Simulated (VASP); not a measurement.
Bi, 1 atom in the cell. Symmetry: Im-3m, No. 229, cubic system. The conventional cell has a = 3.932 Å, b = 3.932 Å, c = 3.932 Å, α = 90.00°, β = 90.00°, γ = 90.00°. Within 4.5 Å of Bi (site symmetry m-3m) lie 14 Bi at 3.41 to 3.93 Å. This isn't the form of Bi at room conditions, which is rhombohedral.

```yaml
Program: VASP 6.6.1
Task: single point
Functional: PBE
Potentials_or_basis: VASP PAW PBE potentials, release 64 (Bi_d)
Cutoff: 520 eV
k_mesh: 13 × 13 × 13
Occupations: fermi-dirac, width 0.08 eV
Spin: no spin polarisation
Dipole_correction: no
Further_INCAR_settings: ALGO = Normal; EDIFF = 1e-07; NBANDS = 14
```

Potentials or basis: VASP PAW PBE potentials, release 64 (Bi_d).

Run with:

```sh
$ cat potpaw_PBE.64/Bi_d/POTCAR > POTCAR
$ mpirun -np 1 vasp_std > vasp.out
```

Hardware: 1 thread of Intel(R) Xeon(R) 6975P-C (Granite Rapids), with other jobs on the host.

Question: How long does it take, and how much memory?

Answer: Wall time 14 s on 1 thread of Intel(R) Xeon(R) 6975P-C (Granite Rapids), on a shared host, peak memory 0.17 GiB. Counts: scf iterations 11, k points 84.
